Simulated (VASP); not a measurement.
# CeO2 (P1) in VASP: single point with PBE

Aim: the single point of CeO2 with PBE.

Everything below comes from runs of VASP 6.6.1. Logs are shortened: lines on timing, memory, paths and dates and some standing lists are left out, and cuts for length are marked.

**1. The cell of the first run**

The typed cell holds 3 atoms: a = 3.873 Å, b = 3.868 Å, c = 3.883 Å, α = 59.45°, β = 60.12°, γ = 58.94°.

**2. Single point, PBE (atoms moved at random and the cell strained at random)**

INCAR reads:

```
PREC = Accurate
ENCUT = 520
EDIFF = 1E-7
ISMEAR = 0
SIGMA = 0.05
LREAL = F
LASPH = T
NELM = 100
ALGO = Normal
ISIF = 2
LWAVE = F
LCHARG = F
GGA = PE
NBANDS = 19
```

KPOINTS reads:

```
regular mesh
0
Gamma
  10 10 10
```

POSCAR reads:

```
CeO2
1.0
    1.9063382495      1.1360247831      3.1735911810
   -1.9018439403      1.1121295321      3.1792850387
   -0.0184467398     -2.2379233868      3.1728223262
Ce O
1 2
Direct
   -0.0326903257     -0.0528241929      0.0910990311
    0.2776796786      0.2487617736      0.2382383123
    0.7550106471      0.8040624192      0.6706626567
```

Potentials or basis: VASP PAW PBE potentials, release 64 (Ce, O).

Launch:

```
$ cat potpaw_PBE.64/Ce/POTCAR potpaw_PBE.64/O/POTCAR > POTCAR
$ mpirun -np 1 vasp_std > vasp.out
```

OUTCAR:

```text
PREC = Accurate
   ENCUT = 520
   EDIFF = 1E-7
   ISMEAR = 0
   LREAL = F
   LASPH = T
   NELM = 100
   ISIF = 2
   GGA = PE

 ion  position               nearest neighbor table
   1  0.967  0.947  0.091-   3 1.85   2 2.18   2 2.20   2 2.44   3 2.52   3 2.55
   2  0.278  0.249  0.238-   1 2.18   1 2.20   1 2.44
   3  0.755  0.804  0.671-   1 1.85   1 2.52   1 2.55

  LATTYP: Found a triclinic cell.
 ALAT       =     6.7123229429
 B/A-ratio  =     0.5784451668
 C/A-ratio  =     0.8192281239
 COS(alpha) =     0.0023336251
 COS(beta)  =     0.4140291500
 COS(gamma) =     0.8659033949

  Lattice vectors:

 A1 = (  -1.8878915097,   1.1018986037,  -6.3464135072)
 A2 = (   0.0184467398,   2.2379233868,  -3.1728223262)
 A3 = (  -0.0229410490,  -4.4860777020,  -3.1800538935)

Analysis of symmetry for initial positions (statically):
=====================================================================
 Subroutine PRICEL returns:
 Original cell was already a primitive cell.

 Routine SETGRP: Setting up the symmetry group for a
 triclinic supercell.

 Subroutine GETGRP returns: Found  1 space group operations
 (whereof  1 operations were pure point group operations)
 out of a pool of  2 trial point group operations.

The static configuration has the point symmetry C_1 .

Analysis of symmetry for dynamics (positions and initial velocities):
=====================================================================
 Subroutine PRICEL returns:
 Original cell was already a primitive cell.

 Routine SETGRP: Setting up the symmetry group for a
 triclinic supercell.

 Subroutine GETGRP returns: Found  1 space group operations
 (whereof  1 operations were pure point group operations)
 out of a pool of  2 trial point group operations.

The dynamic configuration has the point symmetry C_1 .

 Subroutine INISYM returns: Found  1 space group operations
 (whereof  1 operations are pure point group operations),
 and found     1 'primitive' translations

----------------------------------------------------------------------------------------

                                     Primitive cell

  volume of cell :      40.6512

  direct lattice vectors                    reciprocal lattice vectors
     1.906338250  1.136024783  3.173591181     0.261827418  0.146996220  0.105204801
    -1.901843940  1.112129532  3.179285039    -0.263378985  0.150229819  0.104432051
    -0.018446740 -2.237923387  3.172822326     0.002024595 -0.297567663  0.105301741

  length of vectors
     3.872513243  3.868035138  3.882710765     0.318165893  0.320692284  0.315656569

  position of ions in fractional coordinates (direct lattice)
     0.967309674  0.947175807  0.091099031
     0.277679679  0.248761774  0.238238312
     0.755010647  0.804062419  0.670662657

  ion indices of the primitive-cell ions
   primitive index   ion index
                 1           1
                 2           2
                 3           3

----------------------------------------------------------------------------------------

 KPOINTS: regular mesh

Automatic generation of k-mesh.
 Grid dimensions read from file:
 generate k-points for:   10   10   10

 Generating k-lattice:

  Cartesian coordinates                     Fractional coordinates (reciprocal lattice)
     0.026182742  0.014699622  0.010520480     0.100000000  0.000000000 -0.000000000
    -0.026337898  0.015022982  0.010443205     0.000000000  0.100000000  0.000000000
     0.000202460 -0.029756766  0.010530174    -0.000000000 -0.000000000  0.100000000

  Length of vectors
     0.031816589  0.032069228  0.031565657

  Shift w.r.t. Gamma in fractional coordinates (k-lattice)
     0.000000000  0.000000000  0.000000000

 Subroutine IBZKPT returns following result:
 ===========================================

 Found    504 irreducible k-points:

 Following reciprocal coordinates:
            Coordinates               Weight
  0.000000  0.000000  0.000000      1.000000
  0.100000 -0.000000 -0.000000      2.000000
  0.200000 -0.000000 -0.000000      2.000000
  0.300000  0.000000 -0.000000      2.000000
  0.400000 -0.000000  0.000000      2.000000
  0.500000 -0.000000 -0.000000      1.000000
[... 16 lines left out ...]
 -0.400000  0.200000  0.000000      2.000000
 -0.300000  0.200000  0.000000      2.000000
 [... further k-points ...]
   k-points           NKPTS =    504   k-points in BZ     NKDIM =    504   number of bands    NBANDS=     19
   number of dos      NEDOS =    301   number of ions     NIONS =      3
   total plane-waves  NPLWV =  27000
   dimension x,y,z NGX =    30 NGY =   30 NGZ =   30
   dimension x,y,z NGXF=    60 NGYF=   60 NGZF=   60
   ions per type =               1   2
   NGX,Y,Z   is equivalent  to a cutoff of  12.88, 12.89, 12.85 a.u.
   NGXF,Y,Z  is equivalent  to a cutoff of  25.76, 25.79, 25.69 a.u.
 SYSTEM =  unknown system
   PREC   = accura    normal or accurate (medium, high low for compatibility)
   ISTART =      0    job   : 0-new  1-cont  2-samecut
   ICHARG =      2    charge: 1-file 2-atom 10-const
   ISPIN  =      1    spin polarized calculation?
   LNONCOLLINEAR =      F non collinear calculations
   LSORBIT =      F    spin-orbit coupling
   LASPH  =      T    aspherical Exc in radial PAW
   ENCUT  =  520.0 eV  38.22 Ry    6.18 a.u.   7.20  7.19  7.22*2*pi/ulx,y,z
   NELM   =    100;   NELMIN=  2; NELMDL= -5     # of ELM steps
   EDIFF  = 0.1E-06   stopping-criterion for ELM
   LREAL  =      F    real-space projection
   EDIFFG = 0.1E-05   stopping-criterion for IOM
   NSW    =      0    number of steps for IOM
   IBRION =     -1    ionic relax: 0-MD 1-quasi-New 2-CG
   NFREE  =      0    steps in history (QN), initial steepest desc. (CG)
   ISIF   =      2    stress and relaxation
   ISYM   =      2    0-nonsym 1-usesym 2-fastsym
   POTIM  = 0.5000    time-step for ionic-motion
   TEBEG  =    0.0;   TEEND  =   0.0 temperature during run
   PSTRESS=    0.0 pullay stress
   NELECT =      24.0000    total number of electrons
   NUPDOWN=      -1.0000    fix difference up-down
   EMIN   =  10.00;   EMAX   =-10.00  energy-range for DOS
   EFERMI =   0.00;   METHOD = LEGACY
   ISMEAR =     0;   SIGMA  =   0.05  broadening in eV -4-tet -1-fermi 0-gaus
   EFERMI_NEDOS =   21; number of points for ismear=-14 and -15
   IALGO  =     38    algorithm
   IMIX   =      4    mixing-type and parameters
     AMIX     =   0.40;   BMIX     =  1.00
     AMIX_MAG =   1.60;   BMIX_MAG =  1.00
  volume/ion in A,a.u.               =      13.55        91.44
  Fermi-wavevector in a.u.,A,eV,Ry     =   1.373370  2.595293 25.662572  1.886146
  Thomas-Fermi vector in A             =   2.498893
   LORBIT       =      0    0 simple, 1 ext, 2 COOP (PROOUT), +10 PAW based schemes
   GGA     = PE    functional components
   LHFCALC =     F    Hartree Fock is set to
   AEXX    =    0.0000 exact exchange contribution
   IVDW    =     0    specifies the selected vdW correction
   LEPSILON=     F    determine dielectric tensor
   LRPA    =     F    only Hartree local field effects (RPA)
 non-spin polarized calculation
 Gauss-broadening in eV      SIGMA  =   0.05
  energy-cutoff  :      520.00
  volume of cell :       40.65
 maximum number of plane-waves:      1109
 NGX is ok and might be reduce to    30

 number of electron      24.0000001 magnetization

 Free energy of the ion-electron system (eV)
  ---------------------------------------------------
  ext. energy  EPLUGINS =         0.00000000
  ---------------------------------------------------
  free energy    TOTEN  =       -25.00855735 eV

  energy without entropy =      -25.00855735  energy(sigma->0) =      -25.00855735

 E-fermi :   5.3924     XC(G=0): -11.0853

 val. band max:        5.1745951307   @ k =   0.5000   0.0000   0.5000
 cond. band min:       7.3633976918   @ k =   0.2000  -0.2000   0.4000
 fundamental gap:      2.1888025611
 Fermi energy:         5.3924173045

 k-point     1 :       0.0000    0.0000    0.0000
  band No.  band energies     occupation
      1     -27.3492      2.00000
      2     -13.1085      2.00000
      3     -10.9196      2.00000
      4      -9.5395      2.00000
      5      -9.1230      2.00000
      6      -8.2758      2.00000
[... 11 lines left out ...]
     18       8.1422      0.00000
     19       8.5862      0.00000

 k-point     2 :       0.1000   -0.0000   -0.0000
  band No.  band energies     occupation
      1     -27.3296      2.00000
      2     -13.2010      2.00000
      3     -11.2935      2.00000
      4      -9.4678      2.00000
      5      -8.9187      2.00000
      6      -8.1097      2.00000
[... 11 lines left out ...]
     18       8.1324      0.00000
     19       8.5538      0.00000

 k-point     3 :       0.2000   -0.0000   -0.0000
  band No.  band energies     occupation
      1     -27.2776      2.00000
      2     -13.4575      2.00000
      3     -11.8924      2.00000
      4      -9.4942      2.00000
      5      -8.5947      2.00000
      6      -7.6234      2.00000
[... 11 lines left out ...]
     18       8.1246      0.00000
     19       8.4614      0.00000

 k-point     4 :       0.3000    0.0000   -0.0000
  band No.  band energies     occupation
      1     -27.2119      2.00000
      2     -13.8005      2.00000
      3     -12.3454      2.00000
      4      -9.5601      2.00000
      5      -8.4008      2.00000
      6      -7.0573      2.00000
[... 407 lines left out ...]
     18       8.0795      0.00000
     19       8.3200      0.00000

 k-point    23 :      -0.4000    0.2000    0.0000
  band No.  band energies     occupation
      1     -27.1146      2.00000
      2     -14.1189      2.00000
      3     -12.9073      2.00000
      4      -9.9741      2.00000
      5      -7.7413      2.00000
      6      -6.7070      2.00000
[... 11 lines left out ...]
     18       8.1617      0.00000
     19       8.2790      0.00000

 k-point    24 :      -0.3000    0.2000    0.0000
  band No.  band energies     occupation
      1     -27.1410      2.00000
      2     -13.9012      2.00000
      3     -12.9353      2.00000
      4      -9.8620      2.00000
      5      -7.7529      2.00000
      6      -6.9460      2.00000
[... 11 lines left out ...]
     18       8.1579      0.00000
     19       8.2282      0.00000

 [... further k-points ...]

------------------------ aborting loop because EDIFF is reached ----------------------------------------

  FORCE on cell =-STRESS in cart. coord.  units (eV):
  Direction    XX          YY          ZZ          XY          YZ          ZX
  --------------------------------------------------------------------------------------
  -------------------------------------------------------------------------------------
  Total        4.6516157      7.8630980      3.7570267      0.3957656     -2.4772312      0.4734461
  in kB      183.3333918    309.9070321    148.0750971     15.5982470    -97.6347196     18.6598555
  external PRESSURE =     213.7718403 kB  Pullay stress =       0.0000000 kB

 VOLUME and BASIS-vectors are now :
 -----------------------------------------------------------------------------
  energy-cutoff  :      520.00
  volume of cell :       40.65
      direct lattice vectors                 reciprocal lattice vectors
     1.906338250  1.136024783  3.173591181     0.261827418  0.146996220  0.105204801
    -1.901843940  1.112129532  3.179285039    -0.263378985  0.150229819  0.104432051
    -0.018446740 -2.237923387  3.172822326     0.002024595 -0.297567663  0.105301741

 POSITION                                       TOTAL-FORCE (eV/Angst)
 -----------------------------------------------------------------------------------
      0.04096      1.94840      6.37023         0.202686      5.497068     -1.176815
      0.05185      0.05895      2.42801        -0.685362     -0.318422     -0.965683
     -0.10227      0.25104      7.08033         0.482676     -5.178646      2.142498
 -----------------------------------------------------------------------------------
    total drift:                               -0.000166     -0.000175     -0.000120

  FREE ENERGIE OF THE ION-ELECTRON SYSTEM (eV)
  ---------------------------------------------------
  free  energy   TOTEN  =       -25.0085573482 eV

  energy  without entropy=      -25.0085573482  energy(sigma->0) =      -25.00855735
```

Wall time 6.8 min (1 thread of Intel Xeon Platinum 8488C (Sapphire Rapids), shared host); peak memory 0.53 GiB.

What came out:

| Property | Result |
| --- | --- |
| Free energy | -25.0086 eV |
| Pressure | 21.4 GPa |
| Largest force | 5.625 eV/Å |
| Band gap on the k mesh | 2.19 eV (least direct gap 2.23 eV) |

Forces in eV/Å, atoms in the order of the input:
```
Ce   0.203  5.497 -1.177
O   -0.685 -0.318 -0.966
O    0.483 -5.179  2.142
```

Caveat: the cell differs from its parent crystal (atoms moved at random and the cell strained at random); the stress differs along the axes, from 15 to 31 GPa; spin-orbit coupling is left out, which moves the levels of the heavy elements; forces of over 1 eV/Å act on the atoms, so gaps and moduli don't describe the material at rest. Spin polarisation is off, so any magnetic state and its effect on volume and gap are missing.
